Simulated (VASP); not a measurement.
# CeO2 (Fm-3m) in VASP: notebook

CeO2 is run at these levels: r2SCAN; tasks: single point.

All numbers are computed with VASP 6.6.1; they aren't measurements. Logs are shortened: lines on timing, memory, paths and dates and some standing lists are left out, and cuts for length are marked.

### Step 1. The cell of the first run

It takes space group Fm-3m (No. 225, cubic). The conventional cell has a = 5.437 Å, b = 5.437 Å, c = 5.437 Å, α = 90.00°, β = 90.00°, γ = 90.00°. Ce (site symmetry m-3m) has 8 O at 2.35 Å within 3.1 Å. O (site symmetry -43m) has 4 Ce at 2.35 Å and 6 O at 2.72 Å within 3.1 Å.

### Step 2. Single point, r2SCAN

The input, POSCAR:

```
CeO2
1.0
    0.0000000000      2.7186832541      2.7186832541
    2.7186832541      0.0000000000      2.7186832541
    2.7186832541      2.7186832541      0.0000000000
Ce O
1 2
Direct
    0.0000000000      0.0000000000      0.0000000000
    0.2500000000      0.2500000000      0.2500000000
    0.7500000000      0.7500000000      0.7500000000
```

The input, INCAR.step1:

```
ALGO = Normal
EDIFF = 1E-4
ENCUT = 520
GGA = PE
ISMEAR = 0
LASPH = T
LCHARG = F
LREAL = F
LWAVE = T
NBANDS = 19
NELM = 80
PREC = Accurate
SIGMA = 0.05
```

The input, INCAR.step2:

```
ALGO = Normal
EDIFF = 1E-7
ENCUT = 520
ISIF = 2
ISMEAR = 0
ISTART = 1
LASPH = T
LCHARG = T
LELF = T
LMIXTAU = T
LREAL = F
LVHAR = T
LWAVE = F
METAGGA = R2SCAN
NBANDS = 19
NELM = 80
PREC = Accurate
SIGMA = 0.05
```

The input, KPOINTS:

```
k-points
0
Gamma
  8 8 8
```

Potentials or basis: VASP PAW PBE potentials, release 64 (Ce, O).

The run is started by

```
> cat potpaw_PBE.64/Ce/POTCAR potpaw_PBE.64/O/POTCAR > POTCAR
> cp INCAR.step1 INCAR
> mpirun -np 1 vasp_std > vasp.out
> cp INCAR.step2 INCAR
> mpirun -np 1 vasp_std > vasp.out
```

OUTCAR:

```text
EDIFF = 1E-7
   ENCUT = 520
   ISIF = 2
   ISMEAR = 0
   ISTART = 1
   LASPH = T
   LREAL = F
   METAGGA = R2SCAN
   NELM = 80
   PREC = Accurate

 ion  position               nearest neighbor table
   1  0.000  0.000  0.000-   3 2.35   3 2.35   3 2.35   2 2.35   3 2.35   2 2.35   2 2.35   2 2.35

   2  0.250  0.250  0.250-   1 2.35   1 2.35   1 2.35   1 2.35
   3  0.750  0.750  0.750-   1 2.35   1 2.35   1 2.35   1 2.35

  LATTYP: Found a face centered cubic cell.
 ALAT       =     5.4373665082

  Lattice vectors:

 A1 = (   0.0000000000,   2.7186832541,   2.7186832541)
 A2 = (   2.7186832541,   0.0000000000,   2.7186832541)
 A3 = (   2.7186832541,   2.7186832541,   0.0000000000)

Analysis of symmetry for initial positions (statically):
=====================================================================
 Subroutine PRICEL returns:
 Original cell was already a primitive cell.

 Routine SETGRP: Setting up the symmetry group for a
 face centered cubic supercell.

 Subroutine GETGRP returns: Found 48 space group operations
 (whereof 48 operations were pure point group operations)
 out of a pool of 48 trial point group operations.

The static configuration has the point symmetry O_h .

Analysis of symmetry for dynamics (positions and initial velocities):
=====================================================================
 Subroutine PRICEL returns:
 Original cell was already a primitive cell.

 Routine SETGRP: Setting up the symmetry group for a
 face centered cubic supercell.

 Subroutine GETGRP returns: Found 48 space group operations
 (whereof 48 operations were pure point group operations)
 out of a pool of 48 trial point group operations.

The dynamic configuration has the point symmetry O_h .

 Subroutine INISYM returns: Found 48 space group operations
 (whereof 48 operations are pure point group operations),
 and found     1 'primitive' translations

----------------------------------------------------------------------------------------

                                     Primitive cell

  volume of cell :      40.1889

  direct lattice vectors                    reciprocal lattice vectors
     0.000000000  2.718683254  2.718683254    -0.183912561  0.183912561  0.183912561
     2.718683254  0.000000000  2.718683254     0.183912561 -0.183912561  0.183912561
     2.718683254  2.718683254  0.000000000     0.183912561  0.183912561 -0.183912561

  length of vectors
     3.844798730  3.844798730  3.844798730     0.318545900  0.318545900  0.318545900

  position of ions in fractional coordinates (direct lattice)
     0.000000000  0.000000000  0.000000000
     0.250000000  0.250000000  0.250000000
     0.750000000  0.750000000  0.750000000

  ion indices of the primitive-cell ions
   primitive index   ion index
                 1           1
                 2           2
                 3           3

----------------------------------------------------------------------------------------

 KPOINTS: k-points

Automatic generation of k-mesh.
 Grid dimensions read from file:
 generate k-points for:    8    8    8

 Generating k-lattice:

  Cartesian coordinates                     Fractional coordinates (reciprocal lattice)
    -0.022989070  0.022989070  0.022989070     0.125000000  0.000000000  0.000000000
     0.022989070 -0.022989070  0.022989070     0.000000000  0.125000000  0.000000000
     0.022989070  0.022989070 -0.022989070     0.000000000  0.000000000  0.125000000

  Length of vectors
     0.039818237  0.039818237  0.039818237

  Shift w.r.t. Gamma in fractional coordinates (k-lattice)
     0.000000000  0.000000000  0.000000000

 Subroutine IBZKPT returns following result:
 ===========================================

 Found     29 irreducible k-points:

 Following reciprocal coordinates:
            Coordinates               Weight
  0.000000  0.000000  0.000000      1.000000
  0.125000  0.000000  0.000000      8.000000
  0.250000  0.000000  0.000000      8.000000
  0.375000  0.000000  0.000000      8.000000
  0.500000  0.000000  0.000000      4.000000
  0.125000  0.125000  0.000000      6.000000
[... 16 lines left out ...]
  0.500000  0.250000  0.125000     48.000000
 -0.375000  0.250000  0.125000     24.000000
 [... further k-points ...]
   k-points           NKPTS =     29   k-points in BZ     NKDIM =     29   number of bands    NBANDS=     19
   number of dos      NEDOS =    301   number of ions     NIONS =      3
   total plane-waves  NPLWV =  27000
   dimension x,y,z NGX =    30 NGY =   30 NGZ =   30
   dimension x,y,z NGXF=    60 NGYF=   60 NGZF=   60
   ions per type =               1   2
   NGX,Y,Z   is equivalent  to a cutoff of  12.97, 12.97, 12.97 a.u.
   NGXF,Y,Z  is equivalent  to a cutoff of  25.94, 25.94, 25.94 a.u.
 SYSTEM =  unknown system
   PREC   = accura    normal or accurate (medium, high low for compatibility)
   ISTART =      1    job   : 0-new  1-cont  2-samecut
   ICHARG =      0    charge: 1-file 2-atom 10-const
   ISPIN  =      1    spin polarized calculation?
   LNONCOLLINEAR =      F non collinear calculations
   LSORBIT =      F    spin-orbit coupling
   LASPH  =      T    aspherical Exc in radial PAW
   ENCUT  =  520.0 eV  38.22 Ry    6.18 a.u.   7.15  7.15  7.15*2*pi/ulx,y,z
   NELM   =     80;   NELMIN=  2; NELMDL=  0     # of ELM steps
   EDIFF  = 0.1E-06   stopping-criterion for ELM
   LREAL  =      F    real-space projection
   EDIFFG = 0.1E-05   stopping-criterion for IOM
   NSW    =      0    number of steps for IOM
   IBRION =     -1    ionic relax: 0-MD 1-quasi-New 2-CG
   NFREE  =      0    steps in history (QN), initial steepest desc. (CG)
   ISIF   =      2    stress and relaxation
   ISYM   =      2    0-nonsym 1-usesym 2-fastsym
   POTIM  = 0.5000    time-step for ionic-motion
   TEBEG  =    0.0;   TEEND  =   0.0 temperature during run
   PSTRESS=    0.0 pullay stress
   NELECT =      24.0000    total number of electrons
   NUPDOWN=      -1.0000    fix difference up-down
   EMIN   =  10.00;   EMAX   =-10.00  energy-range for DOS
   EFERMI =   0.00;   METHOD = LEGACY
   ISMEAR =     0;   SIGMA  =   0.05  broadening in eV -4-tet -1-fermi 0-gaus
   EFERMI_NEDOS =   21; number of points for ismear=-14 and -15
   IALGO  =     38    algorithm
   IMIX   =      4    mixing-type and parameters
     AMIX     =   0.40;   BMIX     =  1.00
     AMIX_MAG =   1.60;   BMIX_MAG =  1.00
  volume/ion in A,a.u.               =      13.40        90.40
  Fermi-wavevector in a.u.,A,eV,Ry     =   1.378616  2.605206 25.858987  1.900582
  Thomas-Fermi vector in A             =   2.503661
   LORBIT       =      0    0 simple, 1 ext, 2 COOP (PROOUT), +10 PAW based schemes
   METAGGA = R2SCAN    functional components
   LHFCALC =     F    Hartree Fock is set to
   AEXX    =    0.0000 exact exchange contribution
   IVDW    =     0    specifies the selected vdW correction
   LEPSILON=     F    determine dielectric tensor
   LRPA    =     F    only Hartree local field effects (RPA)
 non-spin polarized calculation
 Gauss-broadening in eV      SIGMA  =   0.05
  energy-cutoff  :      520.00
  volume of cell :       40.19
 maximum number of plane-waves:      1106
 NGX is ok and might be reduce to    30

 number of electron      23.9999991 magnetization

 Free energy of the ion-electron system (eV)
  ---------------------------------------------------
  ext. energy  EPLUGINS =         0.00000000
  ---------------------------------------------------
  free energy    TOTEN  =       -54.03238596 eV

  energy without entropy =      -54.03238596  energy(sigma->0) =      -54.03238596

 E-fermi :   5.1910     XC(G=0): -11.9736

 val. band max:        4.9286123402   @ k =  -0.2500   0.2500   0.0000
 cond. band min:       7.0916940383   @ k =   0.5000   0.0000   0.0000
 fundamental gap:      2.1630816981
 Fermi energy:         5.1910347456

 k-point     1 :       0.0000    0.0000    0.0000
  band No.  band energies     occupation
      1     -28.6473      2.00000
      2     -12.3386      2.00000
      3     -11.4415      2.00000
      4     -10.2894      2.00000
      5     -10.2894      2.00000
      6     -10.2894      2.00000
[... 11 lines left out ...]
     18       8.0650      0.00000
     19       8.0650      0.00000

 k-point     2 :       0.1250    0.0000    0.0000
  band No.  band energies     occupation
      1     -28.6177      2.00000
      2     -12.8111      2.00000
      3     -11.5553      2.00000
      4     -10.3246      2.00000
      5     -10.3246      2.00000
      6      -9.7971      2.00000
[... 11 lines left out ...]
     18       7.9793      0.00000
     19       7.9793      0.00000

 k-point     3 :       0.2500    0.0000    0.0000
  band No.  band energies     occupation
      1     -28.5449      2.00000
      2     -13.5728      2.00000
      3     -11.8472      2.00000
      4     -10.4076      2.00000
      5     -10.4076      2.00000
      6      -8.9350      2.00000
[... 11 lines left out ...]
     18       7.8915      0.00000
     19       7.8915      0.00000

 k-point     4 :       0.3750    0.0000    0.0000
  band No.  band energies     occupation
      1     -28.4699      2.00000
      2     -14.1461      2.00000
      3     -12.1130      2.00000
      4     -10.4877      2.00000
      5     -10.4877      2.00000
      6      -8.2412      2.00000
[... 11 lines left out ...]
     18       7.9154      0.00000
     19       7.9154      0.00000

 k-point     5 :       0.5000    0.0000    0.0000
  band No.  band energies     occupation
      1     -28.4379      2.00000
      2     -14.3559      2.00000
      3     -12.2151      2.00000
      4     -10.5200      2.00000
      5     -10.5200      2.00000
      6      -7.9772      2.00000
[... 11 lines left out ...]
     18       7.9494      0.00000
     19       7.9836      0.00000

 k-point     6 :       0.1250    0.1250    0.0000
  band No.  band energies     occupation
      1     -28.6076      2.00000
      2     -12.9370      2.00000
      3     -11.5598      2.00000
      4     -10.3792      2.00000
      5     -10.3792      2.00000
      6      -9.6126      2.00000
[... 11 lines left out ...]
     18       7.9891      0.00000
     19       7.9891      0.00000

 k-point     7 :       0.2500    0.1250    0.0000
  band No.  band energies     occupation
      1     -28.5493      2.00000
      2     -13.5006      2.00000
      3     -11.8957      2.00000
      4     -10.4748      2.00000
      5     -10.2772      2.00000
      6      -9.0127      2.00000
[... 11 lines left out ...]
     18       7.8228      0.00000
     19       7.9041      0.00000

 k-point     8 :       0.3750    0.1250    0.0000
  band No.  band energies     occupation
      1     -28.4745      2.00000
      2     -14.0116      2.00000
      3     -12.3838      2.00000
      4     -10.5538      2.00000
      5     -10.0866      2.00000
      6      -8.4448      2.00000
[... 256 lines left out ...]
 k-point    20 :      -0.3750    0.3750    0.0000
  band No.  band energies     occupation
      1     -28.3739      2.00000
      2     -14.2922      2.00000
      3     -13.3162      2.00000
      4     -10.7535      2.00000
      5      -9.5817      2.00000
      6      -7.9501      2.00000
[... 11 lines left out ...]
     18       7.7394      0.00000
     19       8.2613      0.00000

 k-point    21 :       0.5000    0.5000    0.0000
  band No.  band energies     occupation
      1     -28.3682      2.00000
      2     -14.7041      2.00000
      3     -12.1725      2.00000
      4     -10.8615      2.00000
      5     -10.8615      2.00000
      6      -7.2796      2.00000
[... 11 lines left out ...]
     18       7.7932      0.00000
     19       8.3429      0.00000

 k-point    22 :       0.3750    0.2500    0.1250
  band No.  band energies     occupation
      1     -28.4895      2.00000
      2     -13.8652      2.00000
      3     -12.4049      2.00000
      4     -10.5303      2.00000
      5     -10.0098      2.00000
      6      -8.6232      2.00000
[... 11 lines left out ...]
     18       7.7270      0.00000
     19       7.8657      0.00000

 k-point    23 :       0.5000    0.2500    0.1250
  band No.  band energies     occupation
      1     -28.4286      2.00000
      2     -14.0866      2.00000
      3     -13.0055      2.00000
      4     -10.6216      2.00000
      5      -9.5581      2.00000
      6      -8.4104      2.00000
[... 11 lines left out ...]
     18       7.7421      0.00000
     19       8.0100      0.00000

 k-point    24 :      -0.3750    0.2500    0.1250
  band No.  band energies     occupation
      1     -28.4031      2.00000
      2     -14.1428      2.00000
      3     -13.2595      2.00000
      4     -10.6620      2.00000
      5      -9.3712      2.00000
      6      -8.3428      2.00000
[... 11 lines left out ...]
     18       7.7439      0.00000
     19       8.0993      0.00000

 [... further k-points ...]

------------------------ aborting loop because EDIFF is reached ----------------------------------------

  FORCE on cell =-STRESS in cart. coord.  units (eV):
  Direction    XX          YY          ZZ          XY          YZ          ZX
  --------------------------------------------------------------------------------------
  -------------------------------------------------------------------------------------
  Total       -0.0620601     -0.0620601     -0.0620601      0.0000000     -0.0000000      0.0000000
  in kB       -2.4740985     -2.4740985     -2.4740985      0.0000000     -0.0000000      0.0000000
  external PRESSURE =      -2.4740985 kB  Pullay stress =       0.0000000 kB

 VOLUME and BASIS-vectors are now :
 -----------------------------------------------------------------------------
  energy-cutoff  :      520.00
  volume of cell :       40.19
      direct lattice vectors                 reciprocal lattice vectors
     0.000000000  2.718683254  2.718683254    -0.183912561  0.183912561  0.183912561
     2.718683254  0.000000000  2.718683254     0.183912561 -0.183912561  0.183912561
     2.718683254  2.718683254  0.000000000     0.183912561  0.183912561 -0.183912561

 POSITION                                       TOTAL-FORCE (eV/Angst)
 -----------------------------------------------------------------------------------
      0.00000      0.00000      0.00000        -0.000000     -0.000000      0.000000
      1.35934      1.35934      1.35934         0.000000      0.000000     -0.000000
      4.07802      4.07802      4.07802        -0.000000      0.000000      0.000000
 -----------------------------------------------------------------------------------
    total drift:                                0.000000     -0.000000      0.000000

  FREE ENERGIE OF THE ION-ELECTRON SYSTEM (eV)
  ---------------------------------------------------
  free  energy   TOTEN  =       -54.0323859612 eV

  energy  without entropy=      -54.0323859612  energy(sigma->0) =      -54.03238596
```

Wall time 91 s (1 thread of AMD EPYC 9R45 (Zen 5), shared host); peak memory 0.16 GiB.

What came out:

```
Free energy            : -54.0324 eV
Pressure               : -0.2 GPa
Band gap on the k mesh : 2.16 eV (least direct gap 2.29 eV)
```

Caveat: the PAW data sets were made with another functional, which shifts forces and pressure a little; spin-orbit coupling is left out, which moves the levels of the heavy elements. A k mesh can miss the band edges.

### Step 3. Single point, r2SCAN

POSCAR is that of step 2.

The input, INCAR.step1:

```
  ALGO = Normal
  EDIFF = 1E-4
  ENCUT = 520
  GGA = PE
  ISMEAR = 0
  LASPH = True
  LCHARG = False
  LREAL = False
  LWAVE = True
  NBANDS = 19
  NELM = 80
  PREC = Accurate
  SIGMA = 0.005
```

The input, INCAR.step2:

```
  ALGO = Normal
  EDIFF = 1E-7
  ENCUT = 520
  ISIF = 2
  ISMEAR = 0
  ISTART = 1
  LASPH = True
  LCHARG = False
  LMIXTAU = True
  LREAL = False
  LWAVE = False
  METAGGA = R2SCAN
  NBANDS = 19
  NELM = 80
  PREC = Accurate
  SIGMA = 0.005
```

KPOINTS is that of step 2.

Potentials or basis: VASP PAW PBE potentials, release 64 (Ce, O).

The run is started by

```
> cat potpaw_PBE.64/Ce/POTCAR potpaw_PBE.64/O/POTCAR > POTCAR
> cp INCAR.step1 INCAR
> mpirun -np 1 vasp_std > vasp.out
> cp INCAR.step2 INCAR
> mpirun -np 1 vasp_std > vasp.out
```

It took 86 s on 1 thread of AMD EPYC 9R45 (Zen 5), shared host; peak memory 0.16 GiB.

Results (log left out):

- Free energy: -54.0324 eV
- Pressure: -0.2 GPa
- Band gap on the k mesh: 2.16 eV (least direct gap 2.29 eV)

Levels at points of the mesh, in eV from the valence-band top:
| k point | band 10 | band 11 | band 12 | band 13 | band 14 | band 15 |
| --- | --- | --- | --- | --- | --- | --- |
| (0.00, 0.00, 0.00) | -0.60 | -0.60 | -0.60 | 2.57 | 2.57 | 2.57 |
| (0.50, 0.00, 0.00) | -1.20 | -0.79 | -0.79 | 2.16 | 2.39 | 2.39 |
| (0.50, 0.50, 0.00) | -0.80 | -0.80 | -0.61 | 2.30 | 2.31 | 2.31 |

Caveat: the PAW data sets were made with another functional, which shifts forces and pressure a little; spin-orbit coupling is left out, which moves the levels of the heavy elements.

(Part 1 of 2 ends here.)
